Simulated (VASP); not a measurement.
# HClF2 (P6/mmm) in VASP: further runs, part 2 of 2

VASP 6.6.1. The steps go on from the part before.

## (3) Single point, PBE+D3(BJ) (16.57 Å³/atom)

This run uses another cell than the first one, of 16.57 Å³/atom.

Contents of INCAR:

```
SYSTEM = HClF2
ALGO = Normal
EDIFF = 1E-7
ENCUT = 520
GGA = PE
ISIF = 2
ISMEAR = 0
IVDW = 12
LASPH = .TRUE.
LCHARG = .FALSE.
LREAL = .FALSE.
LWAVE = .FALSE.
NBANDS = 19
NELM = 100
PREC = Accurate
SIGMA = 0.02
```

Contents of KPOINTS:

```
k-points
0
G
  12 12 6
  0 0 0
```

Contents of POSCAR:

```
HClF2
1.0
    3.5591189738      0.0000000000      0.0000000000
   -1.7795594869      3.0822874464      0.0000000000
    0.0000000000      0.0000000000      6.0401259176
H Cl F
1 1 2
Direct
    0.0000000000      0.0000000000      0.5000000000
    0.0000000000      0.0000000000      0.0000000000
    0.0000000000      0.0000000000      0.3127840801
    0.0000000000      0.0000000000      0.6872159199
```

Potentials or basis: VASP PAW PBE potentials, release 64 (H, Cl, F).

On the command line:

```bash
cat potpaw_PBE.64/H/POTCAR potpaw_PBE.64/Cl/POTCAR potpaw_PBE.64/F/POTCAR > POTCAR
mpirun -np 1 vasp_std > vasp.out
```

OUTCAR:

```text
SYSTEM = HClF2
   EDIFF = 1E-7
   ENCUT = 520
   GGA = PE
   ISIF = 2
   ISMEAR = 0
   IVDW = 12
   LASPH = .TRUE.
   LREAL = .FALSE.
   NELM = 100
   PREC = Accurate
 IVDW          = 12

 ion  position               nearest neighbor table
   1  0.000  0.000  0.500-   3 1.13   4 1.13
   2  0.000  0.000  0.000-   3 1.89   4 1.89
   3  0.000  0.000  0.313-   1 1.13   2 1.89
   4  0.000  0.000  0.687-   1 1.13   2 1.89

  LATTYP: Found a hexagonal cell.
 ALAT       =     3.5591189738
 C/A-ratio  =     1.6970845768

  Lattice vectors:

 A1 = (   3.5591189738,   0.0000000000,   0.0000000000)
 A2 = (  -1.7795594869,   3.0822874464,   0.0000000000)
 A3 = (   0.0000000000,   0.0000000000,   6.0401259176)

Analysis of symmetry for initial positions (statically):
=====================================================================
 Subroutine PRICEL returns:
 Original cell was already a primitive cell.

 Routine SETGRP: Setting up the symmetry group for a
 hexagonal supercell.

 Subroutine GETGRP returns: Found 24 space group operations
 (whereof 24 operations were pure point group operations)
 out of a pool of 24 trial point group operations.

The static configuration has the point symmetry D_6h.

Analysis of symmetry for dynamics (positions and initial velocities):
=====================================================================
 Subroutine PRICEL returns:
 Original cell was already a primitive cell.

 Routine SETGRP: Setting up the symmetry group for a
 hexagonal supercell.

 Subroutine GETGRP returns: Found 24 space group operations
 (whereof 24 operations were pure point group operations)
[... 119 lines left out ...]
   EMIN   =  10.00;   EMAX   =-10.00  energy-range for DOS
   EFERMI =   0.00;   METHOD = LEGACY
   ISMEAR =     0;   SIGMA  =   0.02  broadening in eV -4-tet -1-fermi 0-gaus
   EFERMI_NEDOS =   21; number of points for ismear=-14 and -15
   IALGO  =     38    algorithm
   IMIX   =      4    mixing-type and parameters
     AMIX     =   0.40;   BMIX     =  1.00
     AMIX_MAG =   1.60;   BMIX_MAG =  1.00
  volume/ion in A,a.u.               =      16.57       111.79
  Fermi-wavevector in a.u.,A,eV,Ry     =   1.133605  2.142203 17.484314  1.285061
  Thomas-Fermi vector in A             =   2.270308
   LORBIT       =      0    0 simple, 1 ext, 2 COOP (PROOUT), +10 PAW based schemes
   GGA     = PE    functional components
   LHFCALC =     F    Hartree Fock is set to
   AEXX    =    0.0000 exact exchange contribution
   IVDW    =    12    specifies the selected vdW correction
   LEPSILON=     F    determine dielectric tensor
   LRPA    =     F    only Hartree local field effects (RPA)
 non-spin polarized calculation
 Gauss-broadening in eV      SIGMA  =   0.02
  energy-cutoff  :      520.00
  volume of cell :       66.26
 maximum number of plane-waves:      1822
 NGX is ok and might be reduce to    28

 number of electron      22.0000017 magnetization

 Free energy of the ion-electron system (eV)
  ---------------------------------------------------
  ext. energy  EPLUGINS =         0.00000000
  ---------------------------------------------------
  free energy    TOTEN  =       -11.68269599 eV

  energy without entropy =      -11.68269599  energy(sigma->0) =      -11.68269599

 E-fermi :  -2.0009     XC(G=0):  -7.4416

 val. band max:       -2.2059296843   @ k =   0.0000   0.0000   0.5000
 cond. band min:      -1.2853307542   @ k =   0.0000   0.0000   0.5000
 fundamental gap:      0.9205989302
 Fermi energy:        -2.0009138148

 k-point     1 :       0.0000    0.0000    0.0000
  band No.  band energies     occupation
      1     -26.0133      2.00000
      2     -24.8336      2.00000
      3     -16.9424      2.00000
      4      -9.2841      2.00000
      5      -8.9922      2.00000
      6      -5.9406      2.00000
[... 505 lines left out ...]
      6      -6.5264      2.00000
[... 11 lines left out ...]
     18      12.3346      0.00000
     19      13.3619      0.00000

 [... further k-points ...]

------------------------ aborting loop because EDIFF is reached ----------------------------------------

 Edisp (eV)   -0.21988

 E8    (eV) :    -0.0597

  FORCE on cell =-STRESS in cart. coord.  units (eV):
  Direction    XX          YY          ZZ          XY          YZ          ZX
  --------------------------------------------------------------------------------------
  -------------------------------------------------------------------------------------
  Total       0.23964     0.23964     0.24464     0.00000     0.00000     0.00000
  in kB       5.79447     5.79447     5.91536     0.00000     0.00000     0.00000
  external pressure =        5.83 kB  Pullay stress =        0.00 kB

 VOLUME and BASIS-vectors are now :
 -----------------------------------------------------------------------------
  energy-cutoff  :      520.00
  volume of cell :       66.26
      direct lattice vectors                 reciprocal lattice vectors
     3.559118974  0.000000000  0.000000000     0.280968410  0.162217187  0.000000000
    -1.779559487  3.082287446  0.000000000     0.000000000  0.324434375  0.000000000
     0.000000000  0.000000000  6.040125918     0.000000000  0.000000000  0.165559462

 POSITION                                       TOTAL-FORCE (eV/Angst)
 -----------------------------------------------------------------------------------
      0.00000      0.00000      3.02006         0.000000      0.000000      0.000000
      0.00000      0.00000      0.00000         0.000000      0.000000      0.000000
      0.00000      0.00000      1.88926        -0.000000     -0.000000     -0.083646
      0.00000      0.00000      4.15087        -0.000000      0.000000      0.083646
 -----------------------------------------------------------------------------------
    total drift:                               -0.000000     -0.000000      0.000000

  FREE ENERGIE OF THE ION-ELECTRON SYSTEM (eV)
  ---------------------------------------------------
  free  energy   TOTEN  =       -11.9025739101 eV

  energy  without entropy=      -11.9025739101  energy(sigma->0) =      -11.90257391
```

OSZICAR:

```text
N       E                     dE             d eps       ncg     rms          rms(c)
DAV:   1     0.127986369181E+03    0.12799E+03   -0.11294E+04  2888   0.102E+03
DAV:   2    -0.606064098565E+01   -0.13405E+03   -0.13080E+03  3718   0.245E+02
DAV:   3    -0.128126633492E+02   -0.67520E+01   -0.67278E+01  3399   0.550E+01
DAV:   4    -0.128608075889E+02   -0.48144E-01   -0.48129E-01  3587   0.536E+00
DAV:   5    -0.128611921739E+02   -0.38459E-03   -0.38457E-03  3386   0.467E-01    0.122E+01
DAV:   6    -0.117816808159E+02    0.10795E+01   -0.25993E+00  3299   0.148E+01    0.717E+00
DAV:   7    -0.117004592519E+02    0.81222E-01   -0.21578E-01  3125   0.356E+00    0.486E+00
DAV:   8    -0.116861122267E+02    0.14347E-01   -0.91969E-02  3621   0.234E+00    0.512E-01
DAV:   9    -0.116826273020E+02    0.34849E-02   -0.93093E-03  3251   0.825E-01    0.120E-01
DAV:  10    -0.116826085412E+02    0.18761E-04   -0.64917E-04  3410   0.183E-01    0.130E-01
DAV:  11    -0.116827007652E+02   -0.92224E-04   -0.90886E-05  3142   0.106E-01    0.308E-02
DAV:  12    -0.116826982245E+02    0.25407E-05   -0.97225E-06  3239   0.259E-02    0.213E-02
DAV:  13    -0.116826955013E+02    0.27232E-05   -0.10226E-06  3196   0.858E-03    0.280E-03
DAV:  14    -0.116826957068E+02   -0.20550E-06   -0.28391E-07  3597   0.465E-03    0.209E-03
DAV:  15    -0.116826958301E+02   -0.12325E-06   -0.24495E-08  2550   0.129E-03    0.143E-03
DAV:  16    -0.116826959763E+02   -0.14626E-06   -0.58793E-09  1774   0.702E-04    0.751E-05
DAV:  17    -0.116826959928E+02   -0.16511E-07   -0.72723E-10  1711   0.205E-04
   1 F= -.11902574E+02 E0= -.11902574E+02  d E =-.604897E-50
```

It took 46 s on 1 thread of Intel Xeon 6975P-C (Granite Rapids), shared host; peak memory 0.24 GiB.

Results:

```
Free energy                : -11.9026 eV
Pressure                   : 0.6 GPa
Largest force              : 0.084 eV/Å
Band gap on the k mesh     : 0.92 eV
Dispersion energy per atom : -0.055 eV
```

Forces on the atoms (eV/Å):
```
H    0.000  0.000  0.000
Cl   0.000  0.000  0.000
F    0.000  0.000 -0.084
F    0.000  0.000  0.084
```

## (4) Single point, PBE+D3(BJ) (17.13 Å³/atom)

This run uses another cell than the first one, of 17.13 Å³/atom.

Contents of INCAR:

```
ALGO = Normal
EDIFF = 1E-7
ENCUT = 520
GGA = PE
ISIF = 2
ISMEAR = 0
IVDW = 12
LASPH = T
LCHARG = T
LELF = T
LREAL = F
LVHAR = T
LWAVE = F
NBANDS = 19
NELM = 80
PREC = Accurate
SIGMA = 0.02
```

Contents of KPOINTS:

```
k-points
0
Gamma
  12 12 6
```

Contents of POSCAR:

```
HClF2
1.0
    3.6178926752      0.0000000000      0.0000000000
   -1.8089463376      3.1331869649      0.0000000000
    0.0000000000      0.0000000000      6.0447502986
H Cl F
1 1 2
Direct
    0.0000000000      0.0000000000      0.5000000000
    0.0000000000      0.0000000000      0.0000000000
    0.0000000000      0.0000000000      0.3127983476
    0.0000000000      0.0000000000      0.6872016524
```

On the command line:

```bash
cat potpaw_PBE.64/H/POTCAR potpaw_PBE.64/Cl/POTCAR potpaw_PBE.64/F/POTCAR > POTCAR
mpirun -np 1 vasp_std > vasp.out
```

Run time: 65 s. Hardware: 1 thread of Intel Xeon 6975P-C (Granite Rapids), shared host; peak memory 0.24 GiB.

It converged, with:

* Free energy: -11.9124 eV
* Pressure: 0.3 GPa
* Largest force: 0.083 eV/Å
* Band gap on the k mesh: 1.00 eV
* Dispersion energy per atom: -0.053 eV

Forces on the atoms (eV/Å):
```
H    0.000  0.000  0.000
Cl   0.000  0.000  0.000
F    0.000  0.000 -0.083
F    0.000  0.000  0.083
```

Levels at points of the mesh, in eV from the valence-band top:
```tsv
k point	band 9	band 10	band 11	band 12	band 13	band 14
(0.00, 0.00, 0.00)	-2.90	-0.11	-0.11	2.93	6.41	9.35
(0.50, 0.00, 0.00)	-2.97	-1.44	-0.42	3.16	9.28	10.23
(0.00, 0.00, 0.50)	-3.26	0.00	0.00	1.00	7.34	7.72
(0.50, 0.00, 0.50)	-3.19	-1.17	-0.28	1.32	9.70	10.11
```

## (5) Overview

| task | cell | k mesh | cutoff (eV) | smearing | gap on the mesh (eV) | pressure (GPa) | largest force (eV/Å) |
| --- | --- | --- | --- | --- | --- | --- | --- |
| relaxation of cell and atoms | relaxed from a = 3.629, b = 3.629, c = 6.214 Å, angles 90.0, 90.0, 120.0°, 4 atoms, atomic positions A | 6 × 6 × 4 | 600 | gaussian 0.1 eV | 1.05 | 0.2 | 0.02 |
| single point | a = 3.559, b = 3.559, c = 6.040 Å, angles 90.0, 90.0, 120.0°, 4 atoms, atomic positions B | 12 × 12 × 6 | 520 | gaussian 0.02 eV | 0.92 | 0.6 | 0.08 |
| single point | a = 3.618, b = 3.618, c = 6.045 Å, angles 90.0, 90.0, 120.0°, 4 atoms, atomic positions B | 12 × 12 × 6 | 520 | gaussian 0.02 eV | 1.00 | 0.3 | 0.08 |

Alike in all rows: level PBE+D3(BJ); potentials or basis VASP PAW PBE potentials, release 64 (H, Cl, F); no spin polarisation.

Total energies depend on the potentials used, so only differences within one code and one set of settings carry meaning.
